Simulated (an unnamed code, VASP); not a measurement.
# RbHg: VASP beside the unnamed code

The input INCAR:

```
SYSTEM = RbHg
PREC = Accurate ; ENCUT = 550
EDIFF = 1E-7 ; ISMEAR = 0
SIGMA = 0.1 ; LREAL = .False.
LASPH = .True. ; NELM = 120
ALGO = Normal ; ISIF = 3
LWAVE = .False. ; LCHARG = .False.
GGA = PE ; IBRION = 2
NSW = 90 ; EDIFFG = -0.04
GGA_COMPAT = .False. ; NELMIN = 4
```

The input KPOINTS:

```
Automatic mesh
0
Gamma
  6 6 4
  0 0 0
```

The input POSCAR:

```
RbHg
1.0
    3.4612332600      0.0000000000      0.0000000000
   -1.7306166300      2.9975159400      0.0000000000
    0.0000000000      0.0000000000      6.5081268500
Rb Hg
1 1
Direct
    0.0000000000      0.0000000000      0.5000000000
    0.0000000000      0.0000000000      0.0000000000
```

Input for the unnamed code:

```yaml
crystal:
  lattice:
    - [3.46123326, 0.0, 0.0]
    - [-1.73061663, 2.99751594, 0.0]
    - [0.0, 0.0, 6.50812685]
  atoms:
    - { symbol: Rb, position: [0.0, 0.0, 0.5] }
    - { symbol: Hg, position: [0.0, 0.0, 0.0] }
basis:
  ecutwfc: 420
kpoints:
  mp_grid: { grid: [6, 6, 4] }
hamiltonian:
  xc: pbe
scf:
  occupations: { method: gaussian, width: 0.1 }
  lower_state_search: "off"
output:
  forces: true
  stress: true
  eigenvalues: true
relax:
  adjacent_minimum: "off"
  f_tol: 0.04
  max_steps: 70
  cell: { stress_tol: 0.4 }
```

Alike in both runs: task relaxation of cell and atoms; functional PBE; k mesh 6 × 6 × 4; occupations gaussian, width 0.1 eV; no spin polarisation.

```csv
,VASP,unnamed code
version,VASP 6.6.1,unnamed code
potentials or method,"VASP PAW PBE potentials, release 64 (Rb_sv, Hg_sv_GW), cutoff 550 eV","scalar-relativistic, plane waves, PAW"
valence electrons in the cell,29,29
```

```tsv
	VASP	unnamed code	unnamed code less VASP
gap on the k mesh at the Fermi level, each at its own relaxed structure (eV)	none	none	-
relaxed volume (Å³/atom)	56.25	65.79	+9.543
relaxed length of the cell vector where the two differ most in proportion (Å)	4.225	4.486	+0.2601
```

A gap of «none» marks a metal or a gap that the smearing closes. One of these differences is far larger than is usual between the two programs; its cause wasn't traced.

Spin-orbit coupling is off throughout. Noted on VASP's run: the volume moved by over 15 %.

Time and hardware:

|  | VASP | unnamed code |
| --- | --- | --- |
| wall time | not given | 43 s |
| run on | 1 core | 1 thread |
| processor | AMD EPYC 9R45 (Zen 5) | Arm Neoverse N1 |
| launch command | `mpirun -np 1 vasp_std > vasp.out` | `dft run input.yaml --threads 1 --pin off --max-ram 2560MiB --backend cpu --events-out ev --progress --plain --runs-dir out` |

Each run was timed once on a host shared with other jobs, which can slow it. The unnamed code's time covers its whole relaxation, of 10 steps. The unnamed code was a development build. These times show the scale of the cost.
